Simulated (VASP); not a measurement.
Write the native input for VASP 6.6.1 that does the following.

```
Task                   : single point
Functional             : PBEsol
Potentials or basis    : VASP PAW PBE potentials, release 64 (Zn, O, Be)
Cutoff                 : 520 eV
k mesh                 : 4 × 4 × 2
Occupations            : fermi-dirac, width 0.05 eV
Spin                   : no spin polarisation
Dipole correction      : no
Further INCAR settings : ALGO = Normal; EDIFF = 1e-06; NBANDS = 21
```

The structure of BeZnO2 (an interface model) lies in POSCAR:

```
BeZnO2
1.0
    2.6928480000      0.0000000000      0.0000000000
   -1.3464240000      2.3320740000      0.0000000000
    0.0000000000      0.0000000000      5.1061340000
Zn O Be
1 2 1
Direct
    0.6788660000      0.3387330000      0.5698370000
    0.3323380000      0.6532990000      0.4334290000
    0.6801750000      0.3489920000      0.0124320000
    0.3400300000      0.6761980000      0.1134040000
```

These files were run (other wordings do the same):

INCAR

```
ALGO     = Normal         # electronic algorithm
EDIFF    = 1E-6           # SCF threshold, eV
ENCUT    = 520            # plane-wave cutoff, eV
GGA      = PS             # functional
GGA_COMPAT= False        
ISIF     = 2              # what is computed and relaxed
ISMEAR   = -1             # smearing method
LASPH    = True           # aspherical terms in the spheres
LCHARG   = False          # write CHGCAR
LREAL    = False          # projectors in reciprocal space
LWAVE    = False          # write WAVECAR
NBANDS   = 21             # bands
NELM     = 120            # most SCF steps
PREC     = Accurate       # precision mode
SIGMA    = 0.05           # smearing width, eV
```

KPOINTS

```
k-points
0
Gamma
  4 4 2
```

Potentials or basis: VASP PAW PBE potentials, release 64 (Zn, O, Be).

Command:

```console
$ cat potpaw_PBE.64/Zn/POTCAR potpaw_PBE.64/O/POTCAR potpaw_PBE.64/Be/POTCAR > POTCAR
$ mpirun -np 1 vasp_std > vasp.out
```

Results of the run:

* Pressure: 56.1 GPa
* Largest force: 6.908 eV/Å
* Band gap on the k mesh: 1.57 eV, direct

Caveat: the k points lie up to 0.67 Å⁻¹ apart; the PAW data sets were made with another functional, which shifts forces and pressure a little.

Wall time 22 s on 1 thread of Intel Xeon 8259CL, on a shared host, peak memory 0.15 GiB.
